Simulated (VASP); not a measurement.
Here is a VASP 6.6.1 calculation.

POSCAR

```
TiO2
1.0
    4.5914140000      0.0000000000      0.0000000000
    0.0000000000      4.5914140000      0.0000000000
    0.0000000000      0.0000000000      2.9411390000
Ti O
2 4
Direct
    0.0000000000      0.0000000000      0.0000000000
    0.5000000000      0.5000000000      0.5000000000
    0.3044860000      0.3044860000      0.0000000000
    0.6955140000      0.6955140000      0.0000000000
    0.1955140000      0.8044860000      0.5000000000
    0.8044860000      0.1955140000      0.5000000000
```

INCAR.step1

```
ALGO     = Normal         # electronic algorithm
EDIFF    = 1E-5           # SCF threshold, eV
ENCUT    = 580            # plane-wave cutoff, eV
GGA      = PE             # functional
GGA_COMPAT= False        
ISMEAR   = -1             # smearing method
LASPH    = True           # aspherical terms in the spheres
LCHARG   = False          # write CHGCAR
LREAL    = False          # projectors in reciprocal space
LWAVE    = True           # write WAVECAR
NBANDS   = 33             # bands
NELM     = 120            # most SCF steps
PREC     = Accurate       # precision mode
SIGMA    = 0.05           # smearing width, eV
```

INCAR.step2

```
ALGO     = Normal         # electronic algorithm
EDIFF    = 1E-6           # SCF threshold, eV
ENCUT    = 580            # plane-wave cutoff, eV
GGA_COMPAT= False        
ISIF     = 2              # what is computed and relaxed
ISMEAR   = -1             # smearing method
ISTART   = 1            
LASPH    = True           # aspherical terms in the spheres
LCHARG   = True           # write CHGCAR
LELF     = True           # ELF
LMIXTAU  = True         
LREAL    = False          # projectors in reciprocal space
LVHAR    = True         
LWAVE    = False          # write WAVECAR
METAGGA  = R2SCAN         # meta-GGA
NBANDS   = 33             # bands
NELM     = 120            # most SCF steps
PREC     = Accurate       # precision mode
SIGMA    = 0.05           # smearing width, eV
```

The input KPOINTS:

```
k-points
0
Gamma
  4 4 2
```

Potentials or basis: VASP PAW PBE potentials, release 64 (Ti_sv, O).

Run with:

```sh
$ cat potpaw_PBE.64/Ti_sv/POTCAR potpaw_PBE.64/O/POTCAR > POTCAR
$ cp INCAR.step1 INCAR
$ mpirun -np 1 vasp_std > vasp.out
$ cp INCAR.step2 INCAR
$ mpirun -np 1 vasp_std > vasp.out
```

(1) Predict the pressure.

(2) Estimate the largest force.

(3) Estimate the band gap on the k mesh.

## Answers

(1) 3.8 GPa.

(2) 0.334 eV/Å.

(3) 2.15 eV.

Caveat: the k points lie up to 1.07 Å⁻¹ apart; the PAW data sets were made with another functional, which shifts forces and pressure a little.

Time and hardware: the r2SCAN single point behind this (6 atoms in its input) needed 59 s of wall time on one MPI rank of Intel Xeon 8481C. The host was shared with other jobs.
